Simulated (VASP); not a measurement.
# Si3O (P6_3/mmc) in VASP: relaxation of cell and atoms with PBE

Aim: the relaxation of cell and atoms of Si3O with PBE.

Program: VASP 6.6.1. These are calculated values, not measurements. Logs are shortened: lines on timing, memory, paths and dates and some standing lists are left out, and cuts for length are marked.

## Step 1: The cell of the first run

It takes space group P6_3/mmc (No. 194, hexagonal). The conventional cell has a = 5.341 Å, b = 5.341 Å, c = 4.287 Å, α = 90.00°, β = 90.00°, γ = 120.00°. Within 3.5 Å of Si (site symmetry mm2) lie 4 O at 2.64 to 2.67 Å and 8 Si at 2.64 to 2.68 Å. O (site symmetry -6m2) has 12 Si at 2.64 to 2.67 Å within 3.5 Å.

## Step 2: Relaxation of cell and atoms, PBE

INCAR

```
  PREC = Accurate
  ENCUT = 600
  EDIFF = 1E-6
  ISMEAR = 0
  SIGMA = 0.1
  LREAL = F
  LASPH = T
  NELM = 100
  ALGO = Normal
  ISIF = 3
  LWAVE = F
  LCHARG = F
  GGA = PE
  IBRION = 2
  NSW = 100
  EDIFFG = -0.01
```

KPOINTS

```
Automatic mesh
0
Gamma
  12 12 10
```

POSCAR

```
Si3O
1.0
    5.3414368932      0.0000000000      0.0000000000
   -2.6707184466      4.6258200422      0.0000000000
    0.0000000000      0.0000000000      4.2873272495
Si O
6 2
Direct
    0.8330000000      0.6660000000      0.2500000000
    0.1670000000      0.8330000000      0.7500000000
    0.3340000000      0.1670000000      0.2500000000
    0.1670000000      0.3340000000      0.7500000000
    0.8330000000      0.1670000000      0.2500000000
    0.6660000000      0.8330000000      0.7500000000
    0.3333333333      0.6666666667      0.2500000000
    0.6666666667      0.3333333333      0.7500000000
```

Potentials or basis: VASP PAW PBE potentials, release 64 (Si, O).

On the command line:

```console
$ cat potpaw_PBE.64/Si/POTCAR potpaw_PBE.64/O/POTCAR > POTCAR
$ mpirun -np 1 vasp_std > vasp.out
```

OUTCAR:

```text
PREC = Accurate
   ENCUT = 600
   EDIFF = 1E-6
   ISMEAR = 0
   LREAL = F
   LASPH = T
   NELM = 100
   ISIF = 3
   GGA = PE
   IBRION = 2
   NSW = 100
   EDIFFG = -0.01

 ion  position               nearest neighbor table
   1  0.833  0.666  0.250-   2 2.64   6 2.64   2 2.64   6 2.64   5 2.67   3 2.67   3 2.68   5 2.68

   2  0.167  0.833  0.750-   3 2.64   3 2.64   1 2.64   1 2.64   4 2.67   6 2.67   4 2.68   6 2.68

   3  0.334  0.167  0.250-   2 2.64   2 2.64   4 2.64   4 2.64   1 2.67   5 2.67   1 2.68   5 2.68

   4  0.167  0.334  0.750-   3 2.64   5 2.64   3 2.64   5 2.64   2 2.67   6 2.67   2 2.68   6 2.68

   5  0.833  0.167  0.250-   6 2.64   6 2.64   4 2.64   4 2.64   1 2.67   3 2.67   1 2.68   3 2.68

   6  0.666  0.833  0.750-   5 2.64   5 2.64   1 2.64   1 2.64   4 2.67   2 2.67   4 2.68   2 2.68

   7  0.333  0.667  0.250-
   8  0.667  0.333  0.750-

  LATTYP: Found a hexagonal cell.
 ALAT       =     5.3414368932
 C/A-ratio  =     0.8026542923

  Lattice vectors:

 A1 = (   5.3414368932,   0.0000000000,   0.0000000000)
 A2 = (  -2.6707184466,   4.6258200422,   0.0000000000)
 A3 = (   0.0000000000,   0.0000000000,   4.2873272495)

Analysis of symmetry for initial positions (statically):
=====================================================================
 Subroutine PRICEL returns:
 Original cell was already a primitive cell.

 Routine SETGRP: Setting up the symmetry group for a
 hexagonal supercell.

 Subroutine GETGRP returns: Found 24 space group operations
 (whereof 12 operations were pure point group operations)
 out of a pool of 24 trial point group operations.

The static configuration has the point symmetry D_3d.
 The point group associated with its full space group is D_6h.

Analysis of symmetry for dynamics (positions and initial velocities):
=====================================================================
 Subroutine PRICEL returns:
 Original cell was already a primitive cell.

 Routine SETGRP: Setting up the symmetry group for a
 hexagonal supercell.

 Subroutine GETGRP returns: Found 24 space group operations
 (whereof 12 operations were pure point group operations)
 out of a pool of 24 trial point group operations.

The dynamic configuration has the point symmetry D_3d.
 The point group associated with its full space group is D_6h.

 Subroutine INISYM returns: Found 24 space group operations
 (whereof 12 operations are pure point group operations),
 and found     1 'primitive' translations

----------------------------------------------------------------------------------------

                                     Primitive cell

  volume of cell :     105.9335

  direct lattice vectors                    reciprocal lattice vectors
     5.341436893  0.000000000  0.000000000     0.187215541  0.108088943  0.000000000
    -2.670718447  4.625820042  0.000000000     0.000000000  0.216177886  0.000000000
     0.000000000  0.000000000  4.287327249     0.000000000  0.000000000  0.233245549

  length of vectors
     5.341436893  5.341436893  4.287327249     0.216177886  0.216177886  0.233245549

  position of ions in fractional coordinates (direct lattice)
     0.833000000  0.666000000  0.250000000
     0.167000000  0.833000000  0.750000000
     0.334000000  0.167000000  0.250000000
     0.167000000  0.334000000  0.750000000
     0.833000000  0.167000000  0.250000000
     0.666000000  0.833000000  0.750000000
     0.333333333  0.666666667  0.250000000
     0.666666667  0.333333333  0.750000000

  ion indices of the primitive-cell ions
   primitive index   ion index
                 1           1
                 2           2
                 3           3
                 4           4
                 5           5
                 6           6
                 7           7
                 8           8

----------------------------------------------------------------------------------------

 KPOINTS: Automatic mesh

Automatic generation of k-mesh.
 Grid dimensions read from file:
 generate k-points for:   12   12   10

 Generating k-lattice:

  Cartesian coordinates                     Fractional coordinates (reciprocal lattice)
     0.015601295  0.009007412  0.000000000     0.083333333  0.000000000  0.000000000
     0.000000000  0.018014824  0.000000000     0.000000000  0.083333333  0.000000000
     0.000000000  0.000000000  0.023324555     0.000000000  0.000000000  0.100000000

  Length of vectors
     0.018014824  0.018014824  0.023324555

  Shift w.r.t. Gamma in fractional coordinates (k-lattice)
     0.000000000  0.000000000  0.000000000

 Subroutine IBZKPT returns following result:
 ===========================================

 Found    114 irreducible k-points:

 Following reciprocal coordinates:
            Coordinates               Weight
  0.000000  0.000000  0.000000      1.000000
  0.083333  0.000000  0.000000      6.000000
  0.166667  0.000000  0.000000      6.000000
  0.250000  0.000000  0.000000      6.000000
  0.333333  0.000000  0.000000      6.000000
  0.416667  0.000000  0.000000      6.000000
[... 16 lines left out ...]
  0.250000  0.000000  0.100000     12.000000
  0.333333  0.000000  0.100000     12.000000
 [... further k-points ...]
   k-points           NKPTS =    114   k-points in BZ     NKDIM =    114   number of bands    NBANDS=     23
   number of dos      NEDOS =    301   number of ions     NIONS =      8
   total plane-waves  NPLWV =  82944
   dimension x,y,z NGX =    48 NGY =   48 NGZ =   36
   dimension x,y,z NGXF=    96 NGYF=   96 NGZF=   72
   ions per type =               6   2
   NGX,Y,Z   is equivalent  to a cutoff of  14.94, 14.94, 13.96 a.u.
   NGXF,Y,Z  is equivalent  to a cutoff of  29.88, 29.88, 27.92 a.u.
 SYSTEM =  unknown system
   PREC   = accura    normal or accurate (medium, high low for compatibility)
   ISTART =      0    job   : 0-new  1-cont  2-samecut
   ICHARG =      2    charge: 1-file 2-atom 10-const
   ISPIN  =      1    spin polarized calculation?
   LNONCOLLINEAR =      F non collinear calculations
   LSORBIT =      F    spin-orbit coupling
   LASPH  =      T    aspherical Exc in radial PAW
   ENCUT  =  600.0 eV  44.10 Ry    6.64 a.u.  10.67 10.67  8.56*2*pi/ulx,y,z
   NELM   =    100;   NELMIN=  2; NELMDL= -5     # of ELM steps
   EDIFF  = 0.1E-05   stopping-criterion for ELM
   LREAL  =      F    real-space projection
   EDIFFG = -.1E-01   stopping-criterion for IOM
   NSW    =    100    number of steps for IOM
   IBRION =      2    ionic relax: 0-MD 1-quasi-New 2-CG
   NFREE  =      1    steps in history (QN), initial steepest desc. (CG)
   ISIF   =      3    stress and relaxation
   ISYM   =      2    0-nonsym 1-usesym 2-fastsym
   POTIM  = 0.5000    time-step for ionic-motion
   TEBEG  =    0.0;   TEEND  =   0.0 temperature during run
   PSTRESS=    0.0 pullay stress
   NELECT =      36.0000    total number of electrons
   NUPDOWN=      -1.0000    fix difference up-down
   EMIN   =  10.00;   EMAX   =-10.00  energy-range for DOS
   EFERMI =   0.00;   METHOD = LEGACY
   ISMEAR =     0;   SIGMA  =   0.10  broadening in eV -4-tet -1-fermi 0-gaus
   EFERMI_NEDOS =   21; number of points for ismear=-14 and -15
   IALGO  =     38    algorithm
   IMIX   =      4    mixing-type and parameters
     AMIX     =   0.40;   BMIX     =  1.00
     AMIX_MAG =   1.60;   BMIX_MAG =  1.00
  volume/ion in A,a.u.               =      13.24        89.36
  Fermi-wavevector in a.u.,A,eV,Ry     =   1.142434  2.158887 17.757722  1.305156
  Thomas-Fermi vector in A             =   2.279132
   LORBIT       =      0    0 simple, 1 ext, 2 COOP (PROOUT), +10 PAW based schemes
   GGA     = PE    functional components
   LHFCALC =     F    Hartree Fock is set to
   AEXX    =    0.0000 exact exchange contribution
   IVDW    =     0    specifies the selected vdW correction
   LEPSILON=     F    determine dielectric tensor
   LRPA    =     F    only Hartree local field effects (RPA)
 conjugate gradient relaxation of ions
 non-spin polarized calculation
 Gauss-broadening in eV      SIGMA  =   0.10
  energy-cutoff  :      600.00
  volume of cell :      105.93
 maximum number of plane-waves:      3587
 NGX is ok and might be reduce to    48

--------------------------------------- Ionic step        1  -------------------------------------------

 number of electron      36.0000005 magnetization

 Free energy of the ion-electron system (eV)
  ---------------------------------------------------
  ext. energy  EPLUGINS =         0.00000000
  ---------------------------------------------------
  free energy    TOTEN  =       -38.24709661 eV

  energy without entropy =      -38.22528374  energy(sigma->0) =      -38.23619017

------------------------ aborting loop because EDIFF is reached ----------------------------------------

  FORCE on cell =-STRESS in cart. coord.  units (eV):
  Direction    XX          YY          ZZ          XY          YZ          ZX
  --------------------------------------------------------------------------------------
  -------------------------------------------------------------------------------------
  Total       -3.0652519     -3.0652519      3.4574976      0.0000000     -0.0000000      0.0000000
  in kB      -46.3599841    -46.3599841     52.2924519      0.0000000     -0.0000000      0.0000000
  external PRESSURE =     -13.4758388 kB  Pullay stress =       0.0000000 kB
[... 107 lines left out ...]
  FREE ENERGIE OF THE ION-ELECTRON SYSTEM (eV)
  ---------------------------------------------------
  free  energy   TOTEN  =       -38.4508811868 eV

  energy  without entropy=      -38.4285042048  energy(sigma->0) =      -38.43969270

[... ionic steps 4 to 14 ...]

--------------------------------------- Ionic step       15  -------------------------------------------

 number of electron      36.0000005 magnetization

------------------------ aborting loop because EDIFF is reached ----------------------------------------
[... 79 lines left out ...]
--------------------------------------- Ionic step       17  -------------------------------------------

 number of electron      36.0000005 magnetization

 Free energy of the ion-electron system (eV)
  ---------------------------------------------------
  ext. energy  EPLUGINS =         0.00000000
  ---------------------------------------------------
  free energy    TOTEN  =       -38.58654995 eV

  energy without entropy =      -38.56451648  energy(sigma->0) =      -38.57553322

 E-fermi :   8.6994     XC(G=0): -11.1570

 val. band max:        8.6815044057   @ k =   0.2500   0.0000   0.1000
 cond. band min:       8.7059732204   @ k =   0.4167   0.1667   0.3000
 fundamental gap:      0.0244688148
 Fermi energy:         8.6994182227

 k-point     1 :       0.0000    0.0000    0.0000
  band No.  band energies     occupation
      1      -9.7010      2.00000
      2      -9.0518      2.00000
      3      -3.3745      2.00000
      4       0.5636      2.00000
      5       1.3035      2.00000
      6       1.3035      2.00000
[... 613 lines left out ...]
     22      10.7032      0.00000
     23      10.7454      0.00000

 [... further k-points ...]

------------------------ aborting loop because EDIFF is reached ----------------------------------------

  FORCE on cell =-STRESS in cart. coord.  units (eV):
  Direction    XX          YY          ZZ          XY          YZ          ZX
  --------------------------------------------------------------------------------------
  -------------------------------------------------------------------------------------
  Total       -0.0305606     -0.0305606     -0.0304698      0.0000000      0.0000000      0.0000000
  in kB       -0.4660347     -0.4660347     -0.4646507      0.0000000      0.0000000      0.0000000
  external PRESSURE =      -0.4655734 kB  Pullay stress =       0.0000000 kB
[... 23 lines left out ...]
  FREE ENERGIE OF THE ION-ELECTRON SYSTEM (eV)
  ---------------------------------------------------
  free  energy   TOTEN  =       -38.5865499507 eV

  energy  without entropy=      -38.5645164840  energy(sigma->0) =      -38.57553322

 reached required accuracy - stopping structural energy minimisation
```

Wall time 37 min (1 thread of Intel Xeon 6975P-C (Granite Rapids), shared host); peak memory 0.47 GiB.

Results:

```yaml
Free_energy: -38.5865 eV
Relaxed_volume: 13.13 Å³/atom
Relaxed_cell: a = 5.109 Å, b = 5.109 Å, c = 4.647 Å, α = 90.00°, β = 90.00°, γ = 120.00°
Space_group_after_relaxing_to_0.1_Å: P6_3/mmc (No. 194)
Energy_gained_by_relaxing: 42.4 meV/atom
Ionic_steps: 17
Pressure_after_relaxing: 0.0 GPa
Band_gap_on_the_k_mesh: zero (bands 18 and 19 overlap by 1.49 eV)
```

The path:
```
step  energy change (eV)  largest force (eV/Å)  pressure (GPa)  volume (Å³)
   1              0.0000                0.5169           -1.35       105.93
   2             -0.1856                0.1014            0.04       104.18
   3             -0.2038                0.1491            0.89       103.50
   4             -0.2038                0.1704            0.95       103.45
   5             -0.2291                0.2593           -0.07       104.53
   6             -0.2851                0.2474           -2.77       107.76
   7             -0.2926                0.2268           -2.77       107.82
   8             -0.3078                0.1502           -2.74       107.98
   9             -0.3049                0.0072           -2.54       108.26
  10             -0.3113                0.0721           -2.73       108.11
  11             -0.3208                0.0635           -2.19       107.51
  12             -0.3373                0.0338           -0.57       105.72
  13             -0.3387                0.0216            0.07       105.04
  14             -0.3390                0.0107            0.04       105.04
  15             -0.3393                0.0209            0.01       105.04
  16             -0.3394                0.0146           -0.01       105.05
  17             -0.3395                0.0014           -0.05       105.06
```

Final structure:
```
CELL_PARAMETERS angstrom
5.10938 0.00000 0.00000
-2.55469 4.42485 0.00000
0.00000 0.00000 4.64715
ATOMIC_POSITIONS crystal
Si 0.83446 0.66893 0.25000
Si 0.16554 0.83446 0.75000
Si 0.33107 0.16554 0.25000
Si 0.16554 0.33107 0.75000
Si 0.83446 0.16554 0.25000
Si 0.66893 0.83446 0.75000
O 0.33333 0.66667 0.25000
O 0.66667 0.33333 0.75000
```

The gap in the log of VASP goes by the Fermi energy; the results here count the filled bands.